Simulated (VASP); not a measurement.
# KCdCO3F (P-6m2) in VASP: single point with PBEsol

Aim: the single point of KCdCO3F with PBEsol.

Everything below comes from runs of VASP 6.6.1. Logs are shortened: lines on timing, memory, paths and dates and some standing lists are left out, and cuts for length are marked.

### 1 The cell of the first run

It takes space group P-6m2 (No. 187, hexagonal). The conventional cell has a = 5.039 Å, b = 5.039 Å, c = 4.414 Å, α = 90.00°, β = 90.00°, γ = 120.00°. Within 3.7 Å of K (site symmetry -6m2) lie 6 O at 2.74 Å and 3 F at 2.91 Å and 6 Cd at 3.65 Å and 6 C at 3.65 Å. Within 3.0 Å of Cd (site symmetry -6m2) lie 2 F at 2.21 Å and 6 O at 2.53 Å and 3 C at 2.91 Å. Within 1.7 Å of C (site symmetry -6m2) lie 3 O at 1.29 Å. O (site symmetry mm2) has 1 C at 1.29 Å within 1.7 Å. Within 3.0 Å of F (site symmetry -6m2) lie 2 Cd at 2.21 Å and 3 K at 2.91 Å.

### 2 Single point, PBEsol

Contents of INCAR:

```
SYSTEM = KCdCO3F
PREC = Accurate
ENCUT = 600
EDIFF = 1E-6
ISMEAR = 0
SIGMA = 0.02
LREAL = .FALSE.
LASPH = .TRUE.
NELM = 120
ALGO = Normal
ISIF = 2
LWAVE = .FALSE.
LCHARG = .FALSE.
GGA = PS
NBANDS = 34
GGA_COMPAT = .FALSE.
```

Contents of KPOINTS:

```
Automatic mesh
0
G
  6 6 6
  0 0 0
```

Contents of POSCAR:

```
KCdCO3F
1.0
    5.0389479468      0.0000000000      0.0000000000
   -2.5194739734      4.3638569303      0.0000000000
    0.0000000000      0.0000000000      4.4144365422
K Cd C O F
1 1 1 3 1
Direct
    0.0000000000      0.0000000000      0.0000000000
    0.6666666667      0.3333333333      0.5000000000
    0.3333333333      0.6666666667      0.5000000000
    0.1858555677      0.3717111354      0.5000000000
    0.1858555677      0.8141444323      0.5000000000
    0.6282888646      0.8141444323      0.5000000000
    0.6666666667      0.3333333333      0.0000000000
```

Potentials or basis: VASP PAW PBE potentials, release 64 (K_sv, Cd, C, O, F).

The run is started by

```bash
$ cat potpaw_PBE.64/K_sv/POTCAR potpaw_PBE.64/Cd/POTCAR potpaw_PBE.64/C/POTCAR potpaw_PBE.64/O/POTCAR potpaw_PBE.64/F/POTCAR > POTCAR
$ mpirun -np 1 vasp_std > vasp.out
```

OUTCAR:

```text
SYSTEM = KCdCO3F
   PREC = Accurate
   ENCUT = 600
   EDIFF = 1E-6
   ISMEAR = 0
   LREAL = .FALSE.
   LASPH = .TRUE.
   NELM = 120
   ISIF = 2
   GGA = PS

 ion  position               nearest neighbor table
   1  0.000  0.000  0.000-   6 2.74   6 2.74   5 2.74   5 2.74   4 2.74   4 2.74   2 3.65   2 3.65
                             2 3.65   2 3.65   2 3.65   2 3.65
   2  0.667  0.333  0.500-   7 2.21   7 2.21   4 2.53   6 2.53   5 2.53   5 2.53   4 2.53   6 2.53
                             3 2.91   3 2.91   3 2.91   1 3.65   1 3.65   1 3.65   1 3.65   1 3.65
   3  0.333  0.667  0.500-   5 1.29   6 1.29   4 1.29   2 2.91   2 2.91   2 2.91
   4  0.186  0.372  0.500-   3 1.29   2 2.53   2 2.53   1 2.74   1 2.74
   5  0.186  0.814  0.500-   3 1.29   2 2.53   2 2.53   1 2.74   1 2.74
   6  0.628  0.814  0.500-   3 1.29   2 2.53   2 2.53   1 2.74   1 2.74
   7  0.667  0.333  0.000-   2 2.21   2 2.21

  LATTYP: Found a hexagonal cell.
 ALAT       =     5.0389479468
 C/A-ratio  =     0.8760631364

  Lattice vectors:

 A1 = (   5.0389479468,   0.0000000000,   0.0000000000)
 A2 = (  -2.5194739734,   4.3638569303,   0.0000000000)
 A3 = (   0.0000000000,   0.0000000000,   4.4144365422)

Analysis of symmetry for initial positions (statically):
=====================================================================
 Subroutine PRICEL returns:
 Original cell was already a primitive cell.

 Routine SETGRP: Setting up the symmetry group for a
 hexagonal supercell.

 Subroutine GETGRP returns: Found 12 space group operations
 (whereof 12 operations were pure point group operations)
 out of a pool of 24 trial point group operations.

The static configuration has the point symmetry D_3h.

Analysis of symmetry for dynamics (positions and initial velocities):
=====================================================================
 Subroutine PRICEL returns:
 Original cell was already a primitive cell.

 Routine SETGRP: Setting up the symmetry group for a
 hexagonal supercell.

 Subroutine GETGRP returns: Found 12 space group operations
 (whereof 12 operations were pure point group operations)
 out of a pool of 24 trial point group operations.

The dynamic configuration has the point symmetry D_3h.

 Subroutine INISYM returns: Found 12 space group operations
 (whereof 12 operations are pure point group operations),
 and found     1 'primitive' translations

----------------------------------------------------------------------------------------

                                     Primitive cell

  volume of cell :      97.0701

  direct lattice vectors                    reciprocal lattice vectors
     5.038947947  0.000000000  0.000000000     0.198454124  0.114577542  0.000000000
    -2.519473973  4.363856930  0.000000000     0.000000000  0.229155084  0.000000000
     0.000000000  0.000000000  4.414436542     0.000000000  0.000000000  0.226529477

  length of vectors
     5.038947947  5.038947947  4.414436542     0.229155084  0.229155084  0.226529477

  position of ions in fractional coordinates (direct lattice)
     0.000000000  0.000000000  0.000000000
     0.666666667  0.333333333  0.500000000
     0.333333333  0.666666667  0.500000000
     0.185855568  0.371711135  0.500000000
     0.185855568  0.814144432  0.500000000
     0.628288865  0.814144432  0.500000000
     0.666666667  0.333333333  0.000000000

  ion indices of the primitive-cell ions
   primitive index   ion index
                 1           1
                 2           2
                 3           3
                 4           4
                 5           5
                 6           6
                 7           7

----------------------------------------------------------------------------------------

 KPOINTS: Automatic mesh

Automatic generation of k-mesh.
 Grid dimensions read from file:
 generate k-points for:    6    6    6

 Generating k-lattice:

  Cartesian coordinates                     Fractional coordinates (reciprocal lattice)
     0.033075687  0.019096257  0.000000000     0.166666667  0.000000000  0.000000000
     0.000000000  0.038192514  0.000000000     0.000000000  0.166666667  0.000000000
     0.000000000  0.000000000  0.037754913     0.000000000  0.000000000  0.166666667

  Length of vectors
     0.038192514  0.038192514  0.037754913

  Shift w.r.t. Gamma in fractional coordinates (k-lattice)
     0.000000000  0.000000000  0.000000000

 Subroutine IBZKPT returns following result:
 ===========================================

 Found     28 irreducible k-points:

 Following reciprocal coordinates:
            Coordinates               Weight
  0.000000  0.000000  0.000000      1.000000
  0.166667  0.000000  0.000000      6.000000
  0.333333  0.000000  0.000000      6.000000
  0.500000  0.000000  0.000000      3.000000
  0.166667  0.166667  0.000000      6.000000
  0.333333  0.166667  0.000000     12.000000
[... 16 lines left out ...]
  0.166667  0.000000  0.500000      6.000000
  0.333333  0.000000  0.500000      6.000000
 [... further k-points ...]
   k-points           NKPTS =     28   k-points in BZ     NKDIM =     28   number of bands    NBANDS=     34
   number of dos      NEDOS =    301   number of ions     NIONS =      7
   total plane-waves  NPLWV =  57600
   dimension x,y,z NGX =    40 NGY =   40 NGZ =   36
   dimension x,y,z NGXF=    80 NGYF=   80 NGZF=   72
   ions per type =               1   1   1   3   1
   NGX,Y,Z   is equivalent  to a cutoff of  13.20, 13.20, 13.56 a.u.
   NGXF,Y,Z  is equivalent  to a cutoff of  26.39, 26.39, 27.11 a.u.
 SYSTEM =  KCdCO3F
   PREC   = accura    normal or accurate (medium, high low for compatibility)
   ISTART =      0    job   : 0-new  1-cont  2-samecut
   ICHARG =      2    charge: 1-file 2-atom 10-const
   ISPIN  =      1    spin polarized calculation?
   LNONCOLLINEAR =      F non collinear calculations
   LSORBIT =      F    spin-orbit coupling
   LASPH  =      T    aspherical Exc in radial PAW
   ENCUT  =  600.0 eV  44.10 Ry    6.64 a.u.  10.06 10.06  8.82*2*pi/ulx,y,z
   NELM   =    120;   NELMIN=  2; NELMDL= -5     # of ELM steps
   EDIFF  = 0.1E-05   stopping-criterion for ELM
   LREAL  =      F    real-space projection
   EDIFFG = 0.1E-04   stopping-criterion for IOM
   NSW    =      0    number of steps for IOM
   IBRION =     -1    ionic relax: 0-MD 1-quasi-New 2-CG
   NFREE  =      0    steps in history (QN), initial steepest desc. (CG)
   ISIF   =      2    stress and relaxation
   ISYM   =      2    0-nonsym 1-usesym 2-fastsym
   POTIM  = 0.5000    time-step for ionic-motion
   TEBEG  =    0.0;   TEEND  =   0.0 temperature during run
   PSTRESS=    0.0 pullay stress
   NELECT =      50.0000    total number of electrons
   NUPDOWN=      -1.0000    fix difference up-down
   EMIN   =  10.00;   EMAX   =-10.00  energy-range for DOS
   EFERMI =   0.00;   METHOD = LEGACY
   ISMEAR =     0;   SIGMA  =   0.02  broadening in eV -4-tet -1-fermi 0-gaus
   EFERMI_NEDOS =   21; number of points for ismear=-14 and -15
   IALGO  =     38    algorithm
   IMIX   =      4    mixing-type and parameters
     AMIX     =   0.40;   BMIX     =  1.00
     AMIX_MAG =   1.60;   BMIX_MAG =  1.00
  volume/ion in A,a.u.               =      13.87        93.58
  Fermi-wavevector in a.u.,A,eV,Ry     =   1.312310  2.479905 23.431359  1.722156
  Thomas-Fermi vector in A             =   2.442711
   LORBIT       =      0    0 simple, 1 ext, 2 COOP (PROOUT), +10 PAW based schemes
   GGA     = PS    functional components
   LHFCALC =     F    Hartree Fock is set to
   AEXX    =    0.0000 exact exchange contribution
   IVDW    =     0    specifies the selected vdW correction
   LEPSILON=     F    determine dielectric tensor
   LRPA    =     F    only Hartree local field effects (RPA)
 non-spin polarized calculation
 Gauss-broadening in eV      SIGMA  =   0.02
  energy-cutoff  :      600.00
  volume of cell :       97.07
 maximum number of plane-waves:      3264
   NGX = 21   NGY = 21   NGZ = 17

 number of electron      49.9999994 magnetization

 Free energy of the ion-electron system (eV)
  ---------------------------------------------------
  ext. energy  EPLUGINS =         0.00000000
  ---------------------------------------------------
  free energy    TOTEN  =       -41.80047185 eV

  energy without entropy =      -41.80047185  energy(sigma->0) =      -41.80047185

 E-fermi :   0.2774     XC(G=0):  -9.7118

 val. band max:        0.0880246407   @ k =   0.0000   0.0000   0.5000
 cond. band min:       1.9781991778   @ k =   0.0000   0.0000   0.0000
 fundamental gap:      1.8901745371
 Fermi energy:         0.2773794564

 k-point     1 :       0.0000    0.0000    0.0000
  band No.  band energies     occupation
      1     -27.3403      2.00000
      2     -21.8613      2.00000
      3     -21.5438      2.00000
      4     -18.5091      2.00000
      5     -18.5091      2.00000
      6     -10.9764      2.00000
[... 26 lines left out ...]
     33      10.5448      0.00000
     34      11.3378      0.00000

 k-point     2 :       0.1667    0.0000    0.0000
  band No.  band energies     occupation
      1     -27.3391      2.00000
      2     -21.8443      2.00000
      3     -21.5497      2.00000
      4     -18.5384      2.00000
      5     -18.5082      2.00000
      6     -10.9801      2.00000
[... 26 lines left out ...]
     33      10.5761      0.00000
     34      10.5787      0.00000

 k-point     3 :       0.3333    0.0000    0.0000
  band No.  band energies     occupation
      1     -27.3366      2.00000
      2     -21.8068      2.00000
      3     -21.5647      2.00000
      4     -18.5969      2.00000
      5     -18.5063      2.00000
      6     -10.9860      2.00000
[... 26 lines left out ...]
     33      10.3085      0.00000
     34      10.6471      0.00000
[... 704 lines left out ...]
 k-point    23 :       0.1667    0.0000    0.5000
  band No.  band energies     occupation
      1     -27.3292      2.00000
      2     -21.8311      2.00000
      3     -21.4868      2.00000
      4     -18.5392      2.00000
      5     -18.4980      2.00000
      6     -11.1320      2.00000
[... 26 lines left out ...]
     33      10.2772      0.00000
     34      11.5875      0.00000

 k-point    24 :       0.3333    0.0000    0.5000
  band No.  band energies     occupation
      1     -27.3275      2.00000
      2     -21.7928      2.00000
      3     -21.4913      2.00000
      4     -18.6192      2.00000
      5     -18.4957      2.00000
      6     -11.0476      2.00000
[... 26 lines left out ...]
     33      10.5404      0.00000
     34      10.9556      0.00000

 [... further k-points ...]

------------------------ aborting loop because EDIFF is reached ----------------------------------------

  FORCE on cell =-STRESS in cart. coord.  units (eV):
  Direction    XX          YY          ZZ          XY          YZ          ZX
  --------------------------------------------------------------------------------------
  -------------------------------------------------------------------------------------
  Total        0.6126110      0.6126110      0.2079433      0.0000000     -0.0000000     -0.0000000
  in kB       10.1113642     10.1113642      3.4321781      0.0000000     -0.0000000     -0.0000000
  external PRESSURE =       7.8849688 kB  Pullay stress =       0.0000000 kB

 VOLUME and BASIS-vectors are now :
 -----------------------------------------------------------------------------
  energy-cutoff  :      600.00
  volume of cell :       97.07
      direct lattice vectors                 reciprocal lattice vectors
     5.038947947  0.000000000  0.000000000     0.198454124  0.114577542  0.000000000
    -2.519473973  4.363856930  0.000000000     0.000000000  0.229155084  0.000000000
     0.000000000  0.000000000  4.414436542     0.000000000  0.000000000  0.226529477

 POSITION                                       TOTAL-FORCE (eV/Angst)
 -----------------------------------------------------------------------------------
      0.00000      0.00000      0.00000        -0.000000     -0.000000     -0.000000
      2.51947      1.45462      2.20722        -0.000000     -0.000000     -0.000000
     -0.00000      2.90924      2.20722        -0.000000     -0.000000     -0.000000
      0.00000      1.62209      2.20722        -0.000000     -0.294300      0.000000
     -1.11470      3.55281      2.20722        -0.254872      0.147150     -0.000000
      1.11470      3.55281      2.20722         0.254872      0.147150     -0.000000
      2.51947      1.45462      0.00000        -0.000000     -0.000000     -0.000000
 -----------------------------------------------------------------------------------
    total drift:                               -0.000005      0.000003     -0.000000

  FREE ENERGIE OF THE ION-ELECTRON SYSTEM (eV)
  ---------------------------------------------------
  free  energy   TOTEN  =       -41.8004718482 eV

  energy  without entropy=      -41.8004718482  energy(sigma->0) =      -41.80047185
```

It took 3.2 min on 1 thread of Intel Xeon 8481C, shared host; peak memory 0.31 GiB.

What came out:

| Quantity | Value |
| --- | --- |
| Free energy | -41.8005 eV |
| Pressure | 0.8 GPa |
| Largest force | 0.294 eV/Å |
| Band gap on the k mesh | 1.89 eV |

Forces on the atoms (eV/Å):
```
K    0.000  0.000  0.000
Cd   0.000  0.000  0.000
C    0.000  0.000  0.000
O    0.000 -0.294  0.000
O   -0.255  0.147  0.000
O    0.255  0.147  0.000
F    0.000  0.000  0.000
```

Caveat: the PAW data sets were made with another functional, which shifts forces and pressure a little.
